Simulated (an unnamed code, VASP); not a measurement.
TiO2: VASP beside the unnamed code

```xyz
9
Lattice="5.5620 0.0000 0.0000 -2.7810 4.8168 0.0000 0.0000 0.0000 6.0602" Properties=species:S:1:pos:R:3 pbc="T T T"
Ti    2.5928    0.0000    2.0201
Ti   -1.2964    2.2454    4.0402
Ti    1.4846    2.5714    0.0000
O     1.5745    1.3089    1.2945
O     3.6412    0.7091    3.3145
O     3.1273    2.7989    5.3346
O     0.3463    2.0180    4.7658
O    -1.2065    3.5079    2.7457
O     0.8602    4.1078    0.7256
```

Alike in both runs: functional r2SCAN; k mesh 6 × 6 × 4; occupations gaussian, width 0.02 eV; no spin polarisation.

The unnamed code relaxed the structure, and its values are those at the end. VASP's run is a single point on that final structure, the one shown.

|  | VASP | unnamed code |
| --- | --- | --- |
| version | VASP 6.6.1 | unnamed code |
| potentials or method | VASP PAW PBE potentials, release 64 (Ti_sv, O) | scalar-relativistic, plane waves, PAW |
| plane-wave cutoff (eV) | 520 | 500 |
| valence electrons in the cell | 72 | 72 |

```tsv
	VASP	unnamed code	unnamed code less VASP
gap on the k mesh at the Fermi level (eV)	4.05	4.05	+0.003
least direct gap on the mesh (eV)	4.05	4.05	+0.003
pressure (GPa)	0.7	0.0	-0.74
rms of the force components (eV/Å)	0.032	0.002	-0.0297
```

VASP's potentials were made for PBE, not for r2SCAN.

How long it took:

- unnamed code: 18 s of wall time on 2 threads of an AMD EPYC 9R45 (Zen 5), started by `dft run input.yaml --threads 2 --pin off --max-ram 5120MiB --backend cpu --events-out ev --progress --plain --runs-dir out`.

Each time is that of a single run on a shared host, so it is rough. The unnamed code's time covers its whole relaxation, of 4 steps. The unnamed code was a development build.
